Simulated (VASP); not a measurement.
SnH2C: single point with r2SCAN

The system is SnH2C, a slab with vacuum.

```
C Sn H
1.0
     3.57573    0.00000    0.00000
    -1.78786    3.09667    0.00000
     0.00000    0.00000   30.63173
C Sn H
1 1 2
Direct
  0.33333 0.66667 0.33718
  0.66667 0.33333 0.31551
  0.33333 0.66667 0.37294
  0.66667 0.33333 0.25932
```

```yaml
Program: VASP 6.6.1
Task: single point
Functional: r2SCAN
Potentials_or_basis: VASP PAW PBE potentials, release 64 (C, Sn_d, H)
Cutoff: 580 eV
k_mesh: 5 × 5 × 1
Occupations: gaussian, width 0.01 eV
Spin: no spin polarisation
Dipole_correction: yes
Further_INCAR_settings: ALGO = Normal; EDIFF = 1e-06; NBANDS = 18
```

* Largest force: 0.073 eV/Å
* Band gap on the k mesh: 2.60 eV

Forces in eV/Å, atoms in the order of the input:
```
C    0.000  0.000 -0.061
Sn   0.000  0.000 -0.016
H    0.000  0.000  0.073
H    0.000  0.000  0.004
```

Levels at points of the mesh, in eV from the valence-band top:
| k point | band 6 | band 7 | band 8 | band 9 | band 10 | band 11 | band 12 | band 13 | band 14 | band 15 |
| --- | --- | --- | --- | --- | --- | --- | --- | --- | --- | --- |
| (0.00, 0.00, 0.00) | -13.25 | -7.12 | -2.53 | 0.00 | 0.00 | 2.60 | 4.28 | 4.63 | 5.27 | 5.46 |

Wall time 9.4 min on 1 thread of AMD EPYC (Zen 3), on a shared host, peak memory 0.49 GiB.

Caveat: the PAW data sets were made with another functional, which shifts forces and pressure a little; spin-orbit coupling is left out, which moves the levels of the heavy elements.
